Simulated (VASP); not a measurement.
A run of VASP 6.6.1 is set up as follows.

INCAR

```
PREC = Accurate
ENCUT = 520
EDIFF = 1E-6
ISMEAR = 0
SIGMA = 0.01
LREAL = Auto
LASPH = T
NELM = 150
ALGO = Normal
ISIF = 2
LWAVE = F
LCHARG = F
ISPIN = 2
MAGMOM = 0 0 0 0 0 0 0 0 5 5 5 5 5 5 5 5 0 0 0 0 0 0 0 0 0 0 0 0 0 0 0 0 0 0 0 0 0 0 0 0 0 0 0 0 0 0 0 0
LORBIT = 11
NUPDOWN = 40.0
LMAXMIX = 4
LDAU = T
LDAUTYPE = 2
LDAUL = -1 2 -1
LDAUU = 0 5 0
LDAUJ = 0 0 0
LDAUPRINT = 1
GGA = PS
NBANDS = 214
```

The input KPOINTS:

```
regular mesh
0
Gamma
  1 1 1
```

File POSCAR:

```
KFeF4
1.0
    7.9349406000      0.0000000000      0.0000000000
    0.0000000000     12.1431556600      0.0000000000
    0.0000000000      0.0000000000      7.6735741000
K Fe F
8 8 32
Direct
    0.0003390024      0.7192137994      0.2499923898
    0.2496405456      0.2193523409      0.2500854504
   -0.0010194079      0.2641455848      0.7499977093
    0.2510132199      0.7641335192      0.7500544303
    0.4989911940      0.7358358063      0.2499670375
    0.7510077914      0.2358676775      0.2499165916
    0.5003492030      0.2807957215      0.7499815068
    0.7496423600      0.7806256247      0.7499212422
    0.0006477916     -0.0024584758      0.4989785387
    0.2493236319      0.4975516916      0.4989730672
    0.0007652849     -0.0024355598      0.0009686191
    0.2492665856      0.4975517960      0.0009603103
    0.5006878963      0.0024433634      0.5009387789
    0.7493167401      0.5024241026      0.5009276929
    0.5007337941      0.0024669274     -0.0010633246
    0.7492925237      0.5024411456     -0.0010455265
   -0.0110069401      0.1489845418      0.0524888597
    0.2611674039      0.6489659000      0.0525218581
    0.0111946938      0.8457861097      0.9503231774
    0.2386143379      0.3458123048      0.9502706246
    0.0114071469      0.8457901177      0.5496278118
    0.2385884868      0.3458052932      0.5497202755
   -0.0112623401      0.1489544454      0.4475411458
    0.2612177860      0.6489630984      0.4474924778
   -0.0006200267      0.5066536721      0.4615603898
    0.2506271636      0.0066641786      0.4613733304
   -0.0006474707      0.5066119707      0.0384609961
    0.2506267216      0.0064119133      0.0387762949
   -0.0320860288      0.9559258801      0.2500075838
    0.2818033832      0.4558644071      0.2499877632
    0.0336382351      0.0366240573      0.7500226681
    0.2167191715      0.5367228512      0.7500205047
    0.5111647152      0.1542339758      0.0496712842
    0.7386450782      0.6541906815      0.0496868739
    0.4889643336      0.8510372675      0.9475042069
    0.7612018473      0.3510228822      0.9474676011
    0.4887679309      0.8510416327      0.5524462745
    0.7612270788      0.3510246340      0.5524907403
    0.5114331992      0.1542144281      0.4503813080
    0.7386019798      0.6541951795      0.4502836936
    0.4993764553      0.4933260559      0.5384613749
    0.7506304570     -0.0066338944      0.5388076052
    0.4994005212      0.4933565321     -0.0383811701
    0.7506213534     -0.0064058104     -0.0385811643
    0.5336283839      0.9633954721      0.2500098313
    0.7166591614      0.4632938937      0.2500092330
    0.4679135706      0.0440855277      0.7500181942
    0.7817850536      0.5441257351      0.7499768378
```

Potentials or basis: VASP PAW PBE potentials, release 64 (K_sv, Fe, F).

Run with:

```console
$ cat potpaw_PBE.64/K_sv/POTCAR potpaw_PBE.64/Fe/POTCAR potpaw_PBE.64/F/POTCAR > POTCAR
$ mpirun -np 1 vasp_gam > vasp.out
```

Task: Estimate the pressure.

Result: -2.8 GPa.

Task: What does it give for the largest force?

Result: 0.356 eV/Å.

Eigenvalues of the final occupation matrices:
```csv
site,spin,trace,eigenvalues
site 9 d,1,5.10,0.98 0.99 0.99 1.05 1.09
site 9 d,2,0.63,0.05 0.08 0.08 0.15 0.26
site 10 d,1,5.10,0.98 0.99 0.99 1.05 1.09
site 10 d,2,0.63,0.05 0.08 0.08 0.15 0.26
site 11 d,1,5.10,0.98 0.99 0.99 1.05 1.09
site 11 d,2,0.63,0.05 0.08 0.08 0.15 0.26
site 12 d,1,5.10,0.98 0.99 0.99 1.05 1.09
site 12 d,2,0.63,0.05 0.08 0.08 0.15 0.26
site 13 d,1,5.10,0.98 0.99 0.99 1.05 1.09
site 13 d,2,0.63,0.05 0.08 0.08 0.15 0.26
site 14 d,1,5.10,0.98 0.99 0.99 1.05 1.09
site 14 d,2,0.63,0.05 0.08 0.08 0.15 0.26
```

Caveat: the k points lie up to 0.82 Å⁻¹ apart, too coarse for converged energies, forces and pressures; the PAW data sets were made with another functional, which shifts forces and pressure a little; the total moment is fixed, so each spin has its own Fermi level and the state may be an excited one; the run started ferromagnetic, and an antiferromagnetic order may lie lower in energy. The state reached can hang on the start; a lower one may exist.

Time and hardware: the PBEsol+U single point behind this (48 atoms in its input) needed 6.2 min (wall time) on one MPI rank of Intel Xeon 6975P-C (Granite Rapids). The host was shared with other jobs, which can slow a run.
